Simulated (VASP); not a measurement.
# Ba7Zr8O23 (a cell with a defect) in VASP: settings compared

Ba7Zr8O23 (a cell with a defect) is run at these levels: PBEsol, r2SCAN; tasks: single point.

Program: VASP 6.6.1. These are calculated values, not measurements. Logs are shortened: lines on timing, memory, paths and dates and some standing lists are left out, and cuts for length are marked.

### Step 1. The cell of the first run

The cell holds a defect, 38 atoms: a = 8.362 Å, b = 8.362 Å, c = 8.362 Å, α = 90.00°, β = 90.00°, γ = 90.00°.

### Step 2. Single point, PBEsol

Input file INCAR:

```
SYSTEM = Ba7Zr8O23
ALGO     = Normal         ! electronic algorithm
EDIFF    = 1E-6           ! SCF threshold, eV
ENCUT    = 520            ! plane-wave cutoff, eV
GGA      = PS             ! functional
ISIF     = 2              ! what is computed and relaxed
ISMEAR   = -1             ! smearing method
ISYM     = 0            
LASPH    = .True.         ! aspherical terms in the spheres
LCHARG   = .False.        ! write CHGCAR
LREAL    = Auto         
LWAVE    = .False.        ! write WAVECAR
NBANDS   = 177            ! bands
NELM     = 100            ! most SCF steps
PREC     = Accurate       ! precision mode
SIGMA    = 0.05           ! smearing width, eV
```

Input file KPOINTS:

```
Automatic mesh
0
Gamma
  1 1 1
  0.25 0.25 0.25
```

Input file POSCAR:

```
Ba7Zr8O23
1.0
    8.3619610000      0.0000000000      0.0000000000
    0.0000000000      8.3619610000      0.0000000000
    0.0000000000      0.0000000000      8.3619610000
Ba Zr O
7 8 23
Direct
    0.9913670000      0.9918450000      0.9989670000
    0.9908400000      0.9911120000      0.5002570000
    0.9901170000      0.5062000000      0.0002900000
    0.9782380000      0.5052430000      0.5000180000
    0.5057790000      0.9905090000      0.0002730000
    0.5048280000      0.9786220000      0.4999710000
    0.5064140000      0.5068430000      0.0014510000
    0.2526690000      0.2531430000      0.2675080000
    0.2527470000      0.2532780000      0.7329600000
    0.2501380000      0.7465860000      0.2485340000
    0.2504730000      0.7460630000      0.7516600000
    0.7462030000      0.2505110000      0.2485650000
    0.7456830000      0.2508360000      0.7515650000
    0.7455380000      0.7459820000      0.2526270000
    0.7453810000      0.7457710000      0.7474580000
    0.2423170000      0.2434620000      0.5001440000
    0.2478250000      0.7577990000      0.0002280000
    0.2444320000      0.7692720000      0.5003350000
    0.7569920000      0.2478940000      0.0002260000
    0.7689610000      0.2451110000      0.5002750000
    0.7510630000      0.7517800000      0.0003770000
    0.7588160000      0.7588540000      0.5003640000
    0.0082690000      0.2499870000      0.2294200000
    0.0090650000      0.2508620000      0.7716540000
    0.0001780000      0.7512590000      0.2529040000
    0.0002660000      0.7515360000      0.7481780000
    0.4942630000      0.2463680000      0.2152420000
    0.4952020000      0.2469860000      0.7835450000
    0.4991590000      0.7617310000      0.2443800000
    0.4992900000      0.7627640000      0.7565430000
    0.2496130000      0.0086390000      0.2298880000
    0.2502080000      0.0095340000      0.7715020000
    0.2459430000      0.4947060000      0.2150730000
    0.2469650000      0.4955430000      0.7840140000
    0.7508910000      0.0005540000      0.2532440000
    0.7515720000      0.0006310000      0.7479070000
    0.7614100000      0.4995290000      0.2441160000
    0.7620760000      0.4996720000      0.7569180000
```

Potentials or basis: VASP PAW PBE potentials, release 64 (Ba_sv, Zr_sv, O).

On the command line:

```sh
> cat potpaw_PBE.64/Ba_sv/POTCAR potpaw_PBE.64/Zr_sv/POTCAR potpaw_PBE.64/O/POTCAR > POTCAR
> mpirun -np 1 vasp_std > vasp.out
```

OUTCAR:

```text
SYSTEM = Ba7Zr8O23
   EDIFF = 1E-6
   ENCUT = 520
   GGA = PS
   ISIF = 2
   ISMEAR = -1
   ISYM = 0
   LASPH = .True.
   LREAL = Auto
   NELM = 100
   PREC = Accurate

 ion  position               nearest neighbor table
   1  0.991  0.992  0.999-  21 2.84  32 2.89  24 2.89  23 2.90  31 2.90  19 2.90  17 2.90  36 2.90
                            26 2.91  25 2.93  35 2.93  15 3.59  14 3.60  13 3.63  11 3.63  12 3.64
   2  0.991  0.991  0.500-  22 2.75  18 2.82  20 2.82  36 2.88  35 2.88  25 2.88  26 2.88  16 2.98
                            31 3.13  23 3.14  32 3.14  24 3.15  15 3.56  14 3.56  10 3.65  12 3.65
   3  0.990  0.506  0.000-  38 2.79  33 2.79  37 2.80  34 2.81  21 2.87  24 2.87  23 2.88  19 2.91
                            26 2.94  25 2.94  17 3.01  14 3.56  15 3.56  12 3.61  13 3.61  10 3.62
   4  0.978  0.505  0.500-  20 2.79  22 2.80  37 2.81  38 2.81  25 2.92  26 2.93  16 3.11  23 3.12
                            24 3.12  18 3.14  34 3.27  33 3.27  15 3.48  14 3.48  12 3.57  13 3.57
   5  0.506  0.991  0.000-  30 2.79  27 2.80  29 2.80  28 2.81  21 2.86  32 2.87  31 2.88  17 2.91
                            35 2.95  36 2.95  19 3.01  14 3.56  15 3.56  10 3.61  11 3.61  12 3.62
   6  0.505  0.979  0.500-  18 2.79  29 2.80  30 2.80  22 2.81  35 2.92  36 2.93  31 3.12  16 3.12
                            32 3.12  20 3.14  28 3.27  27 3.27  14 3.48  15 3.48  10 3.57  11 3.57
   7  0.506  0.507  0.001-  33 2.82  27 2.82  34 2.83  28 2.84  21 2.89  37 2.94  29 2.94  38 2.96
                            30 2.96  19 3.01  17 3.01  14 3.52  15 3.53  10 3.59  12 3.59  11 3.60
   8  0.253  0.253  0.268-  16 1.95  27 2.07  33 2.07  23 2.07  31 2.07   2 3.66   4 3.67   6 3.67
                             7 3.74   3 3.78   5 3.78   1 3.82   9 3.89
   9  0.253  0.253  0.733-  16 1.95  24 2.06  32 2.06  34 2.07  28 2.07   2 3.66   4 3.67   6 3.68
[... 22 lines left out ...]
  25  0.000  0.751  0.253-  10 2.09  14 2.13   2 2.88   4 2.92   1 2.93   3 2.94
  26  0.000  0.752  0.748-  11 2.09  15 2.13   2 2.88   1 2.91   4 2.93   3 2.94
  27  0.494  0.246  0.215-   8 2.07  12 2.13   5 2.80   7 2.82   6 3.27
  28  0.495  0.247  0.784-   9 2.07  13 2.11   5 2.81   7 2.84   6 3.27
  29  0.499  0.762  0.244-  14 2.07  10 2.09   5 2.80   6 2.80   7 2.94
  30  0.499  0.763  0.757-  15 2.06  11 2.09   5 2.79   6 2.80   7 2.96
  31  0.250  0.009  0.230-   8 2.07  10 2.20   5 2.88   1 2.90   6 3.12   2 3.13
  32  0.250  0.010  0.772-   9 2.06  11 2.21   5 2.87   1 2.89   6 3.12   2 3.14
  33  0.246  0.495  0.215-   8 2.07  10 2.13   3 2.79   7 2.82   4 3.27
  34  0.247  0.496  0.784-   9 2.07  11 2.11   3 2.81   7 2.83   4 3.27
  35  0.751  0.001  0.253-  12 2.09  14 2.13   2 2.88   6 2.92   1 2.93   5 2.95
  36  0.752  0.001  0.748-  13 2.09  15 2.13   2 2.88   1 2.90   6 2.93   5 2.95
  37  0.761  0.500  0.244-  14 2.07  12 2.09   3 2.80   4 2.81   7 2.94
  38  0.762  0.500  0.757-  15 2.06  13 2.09   3 2.79   4 2.81   7 2.96

IMPORTANT INFORMATION: All symmetrisations will be switched off!
NOSYMM: (Re-)initialisation of all symmetry stuff for point group C_1.

----------------------------------------------------------------------------------------

                                     Primitive cell

  volume of cell :     584.6883

  direct lattice vectors                    reciprocal lattice vectors
     8.361961000  0.000000000  0.000000000     0.119589173  0.000000000  0.000000000
     0.000000000  8.361961000  0.000000000     0.000000000  0.119589173  0.000000000
     0.000000000  0.000000000  8.361961000     0.000000000  0.000000000  0.119589173

  length of vectors
     8.361961000  8.361961000  8.361961000     0.119589173  0.119589173  0.119589173

  position of ions in fractional coordinates (direct lattice)
     0.991367000  0.991845000  0.998967000
     0.990840000  0.991112000  0.500257000
     0.990117000  0.506200000  0.000290000
     0.978238000  0.505243000  0.500018000
     0.505779000  0.990509000  0.000273000
     0.504828000  0.978622000  0.499971000
[... 30 lines left out ...]
     0.761410000  0.499529000  0.244116000
     0.762076000  0.499672000  0.756918000

  ion indices of the primitive-cell ions
   primitive index   ion index
                 1           1
                 2           2
                 3           3
                 4           4
                 5           5
                 6           6
[... 30 lines left out ...]
                37          37
                38          38

----------------------------------------------------------------------------------------

 KPOINTS: Automatic mesh

Automatic generation of k-mesh.
 Grid dimensions read from file:
 generate k-points for:    1    1    1

 Generating k-lattice:

  Cartesian coordinates                     Fractional coordinates (reciprocal lattice)
     0.119589173  0.000000000  0.000000000     1.000000000  0.000000000  0.000000000
     0.000000000  0.119589173  0.000000000     0.000000000  1.000000000  0.000000000
     0.000000000  0.000000000  0.119589173     0.000000000  0.000000000  1.000000000

  Length of vectors
     0.119589173  0.119589173  0.119589173

  Shift w.r.t. Gamma in fractional coordinates (k-lattice)
     0.250000000  0.250000000  0.250000000

 Subroutine IBZKPT returns following result:
 ===========================================

 Found      4 irreducible k-points:

 Following reciprocal coordinates:
            Coordinates               Weight
  0.250000  0.250000  0.250000      2.000000
 -0.250000  0.250000  0.250000      2.000000
 -0.250000 -0.250000  0.250000      2.000000
  0.250000 -0.250000  0.250000      2.000000
   k-points           NKPTS =      4   k-points in BZ     NKDIM =      4   number of bands    NBANDS=    177
   number of dos      NEDOS =    301   number of ions     NIONS =     38
   total plane-waves  NPLWV = 262144
   dimension x,y,z NGX =    64 NGY =   64 NGZ =   64
   dimension x,y,z NGXF=   128 NGYF=  128 NGZF=  128
   ions per type =               7   8  23
   NGX,Y,Z   is equivalent  to a cutoff of  12.72, 12.72, 12.72 a.u.
   NGXF,Y,Z  is equivalent  to a cutoff of  25.45, 25.45, 25.45 a.u.
 SYSTEM =  Ba7Zr8O23
   PREC   = accura    normal or accurate (medium, high low for compatibility)
   ISTART =      0    job   : 0-new  1-cont  2-samecut
   ICHARG =      2    charge: 1-file 2-atom 10-const
   ISPIN  =      1    spin polarized calculation?
   LNONCOLLINEAR =      F non collinear calculations
   LSORBIT =      F    spin-orbit coupling
   LASPH  =      T    aspherical Exc in radial PAW
   ENCUT  =  520.0 eV  38.22 Ry    6.18 a.u.  15.55 15.55 15.55*2*pi/ulx,y,z
   NELM   =    100;   NELMIN=  2; NELMDL= -5     # of ELM steps
   EDIFF  = 0.1E-05   stopping-criterion for ELM
   LREAL  =      T    real-space projection
   EDIFFG = 0.1E-04   stopping-criterion for IOM
   NSW    =      0    number of steps for IOM
   IBRION =     -1    ionic relax: 0-MD 1-quasi-New 2-CG
   NFREE  =      0    steps in history (QN), initial steepest desc. (CG)
   ISIF   =      2    stress and relaxation
   ISYM   =      0    0-nonsym 1-usesym 2-fastsym
   POTIM  = 0.5000    time-step for ionic-motion
   TEBEG  =    0.0;   TEEND  =   0.0 temperature during run
   PSTRESS=    0.0 pullay stress
   NELECT =     304.0000    total number of electrons
   NUPDOWN=      -1.0000    fix difference up-down
   EMIN   =  10.00;   EMAX   =-10.00  energy-range for DOS
   EFERMI =   0.00;   METHOD = LEGACY
   ISMEAR =    -1;   SIGMA  =   0.05  broadening in eV -4-tet -1-fermi 0-gaus
   EFERMI_NEDOS =   21; number of points for ismear=-14 and -15
   IALGO  =     38    algorithm
   IMIX   =      4    mixing-type and parameters
     AMIX     =   0.40;   BMIX     =  1.00
     AMIX_MAG =   1.60;   BMIX_MAG =  1.00
  volume/ion in A,a.u.               =      15.39       103.83
  Fermi-wavevector in a.u.,A,eV,Ry     =   1.316410  2.487654 23.578021  1.732936
  Thomas-Fermi vector in A             =   2.446524
   LORBIT       =      0    0 simple, 1 ext, 2 COOP (PROOUT), +10 PAW based schemes
   GGA     = PS    functional components
   LHFCALC =     F    Hartree Fock is set to
   AEXX    =    0.0000 exact exchange contribution
   IVDW    =     0    specifies the selected vdW correction
   LEPSILON=     F    determine dielectric tensor
   LRPA    =     F    only Hartree local field effects (RPA)
 non-spin polarized calculation
  energy-cutoff  :      520.00
  volume of cell :      584.69
 maximum number of plane-waves:     15747
 NGX is ok and might be reduce to    64
   NGX = 31   NGY = 31   NGZ = 31

 number of electron     304.0000009 magnetization

 Free energy of the ion-electron system (eV)
  ---------------------------------------------------
  ext. energy  EPLUGINS =         0.00000000
  ---------------------------------------------------
  free energy    TOTEN  =      -332.48077554 eV

  energy without entropy =     -332.48077554  energy(sigma->0) =     -332.48077554

 E-fermi :   4.3492     XC(G=0): -10.6173

 val. band max:        3.0848142712   @ k =  -0.2500  -0.2500   0.2500
 cond. band min:       6.1973883706   @ k =   0.2500  -0.2500   0.2500
 fundamental gap:      3.1125740993
 Fermi energy:         4.3491635530

 k-point     1 :       0.2500    0.2500    0.2500
  band No.  band energies     occupation
      1     -44.0716      2.00000
      2     -44.0638      2.00000
      3     -43.8189      2.00000
      4     -43.8182      2.00000
      5     -43.8099      2.00000
      6     -43.8073      2.00000
[... 156 lines left out ...]
    163       8.3308      0.00000
    164       8.3845      0.00000

 k-point     2 :      -0.2500    0.2500    0.2500
  band No.  band energies     occupation
      1     -44.0716      2.00000
      2     -44.0638      2.00000
      3     -43.8189      2.00000
      4     -43.8182      2.00000
      5     -43.8099      2.00000
      6     -43.8073      2.00000
[... 156 lines left out ...]
    163       8.3591      0.00000
    164       8.3649      0.00000

 k-point     3 :      -0.2500   -0.2500    0.2500
  band No.  band energies     occupation
      1     -44.0716      2.00000
      2     -44.0638      2.00000
      3     -43.8189      2.00000
      4     -43.8182      2.00000
      5     -43.8099      2.00000
      6     -43.8073      2.00000
[... 156 lines left out ...]
    163       8.3293      0.00000
    164       8.3854      0.00000

 k-point     4 :       0.2500   -0.2500    0.2500
  band No.  band energies     occupation
      1     -44.0716      2.00000
      2     -44.0638      2.00000
      3     -43.8189      2.00000
      4     -43.8182      2.00000
      5     -43.8099      2.00000
      6     -43.8073      2.00000
[... 156 lines left out ...]
    163       8.3591      0.00000
    164       8.3647      0.00000
 [bands above 164 left out]

------------------------ aborting loop because EDIFF is reached ----------------------------------------

  FORCE on cell =-STRESS in cart. coord.  units (eV):
  Direction    XX          YY          ZZ          XY          YZ          ZX
  --------------------------------------------------------------------------------------
  -------------------------------------------------------------------------------------
  Total       -3.4320255     -3.4531828      2.4561915     -0.7071631     -0.0137966     -0.0179445
  in kB       -9.4045209     -9.4624966      6.7305165     -1.9377858     -0.0378058     -0.0491721
  external PRESSURE =      -4.0455003 kB  Pullay stress =       0.0000000 kB

 VOLUME and BASIS-vectors are now :
 -----------------------------------------------------------------------------
  energy-cutoff  :      520.00
  volume of cell :      584.69
      direct lattice vectors                 reciprocal lattice vectors
     8.361961000  0.000000000  0.000000000     0.119589173  0.000000000  0.000000000
     0.000000000  8.361961000  0.000000000     0.000000000  0.119589173  0.000000000
     0.000000000  0.000000000  8.361961000     0.000000000  0.000000000  0.119589173

 POSITION                                       TOTAL-FORCE (eV/Angst)
 -----------------------------------------------------------------------------------
      8.28977      8.29377      8.35332         0.023766      0.022301      0.033069
      8.28537      8.28764      4.18313         0.064462      0.066776     -0.007098
      8.27932      4.23282      0.00242         0.028362     -0.000404     -0.012855
      8.17999      4.22482      4.18113         0.092014     -0.014220      0.009310
      4.22930      8.28260      0.00228         0.000510      0.034770     -0.013390
      4.22135      8.18320      4.18074        -0.016976      0.093739      0.013030
[... 30 lines left out ...]
      6.36688      4.17704      2.04129        -0.045074     -0.009015      0.009520
      6.37245      4.17824      6.32932        -0.052088     -0.008113     -0.027274
 -----------------------------------------------------------------------------------
    total drift:                                0.016489      0.021182      0.001794

  FREE ENERGIE OF THE ION-ELECTRON SYSTEM (eV)
  ---------------------------------------------------
  free  energy   TOTEN  =      -332.4807755446 eV

  energy  without entropy=     -332.4807755445  energy(sigma->0) =     -332.48077554
```

Run time: 20 min. Hardware: 1 thread of Oxide Virtual Turin-like, shared host; peak memory 0.69 GiB.

Results:

| Quantity | Value |
| --- | --- |
| Free energy | -332.4808 eV |
| Pressure | -0.4 GPa |
| Largest force | 0.096 eV/Å |
| Band gap on the k mesh | 3.11 eV |

Forces in eV/Å, atoms in the order of the input:
```
Ba   0.024  0.022  0.033
Ba   0.064  0.067 -0.007
Ba   0.028  0.000 -0.013
Ba   0.092 -0.014  0.009
Ba   0.001  0.035 -0.013
Ba  -0.017  0.094  0.013
Ba   0.016  0.008 -0.041
Zr   0.012  0.013 -0.067
Zr   0.057  0.045  0.024
Zr   0.014 -0.020  0.045
Zr   0.018  0.000 -0.035
Zr  -0.023  0.024  0.032
Zr  -0.006  0.021 -0.025
Zr   0.009 -0.006  0.047
Zr   0.007  0.003 -0.005
O    0.013  0.006  0.017
O    0.000 -0.017  0.006
O    0.000 -0.047 -0.008
O   -0.011 -0.001  0.002
O   -0.045 -0.003 -0.005
O    0.003  0.004 -0.001
O   -0.048 -0.042 -0.016
O   -0.001  0.000  0.014
O   -0.030 -0.015 -0.021
O   -0.015 -0.012  0.000
O    0.000 -0.005 -0.012
O    0.022  0.007  0.077
O   -0.024 -0.009 -0.033
O   -0.014 -0.042  0.005
O   -0.009 -0.055 -0.022
O    0.002  0.000  0.012
O   -0.015 -0.032 -0.023
O    0.007  0.022  0.076
O   -0.012 -0.016 -0.034
O   -0.016 -0.015 -0.003
O   -0.008 -0.004 -0.012
O   -0.045 -0.009  0.010
O   -0.052 -0.008 -0.027
```

Caveat: the PAW data sets were made with another functional, which shifts forces and pressure a little; spin-orbit coupling is left out, which moves the levels of the heavy elements.

[end of part 1 of 2]
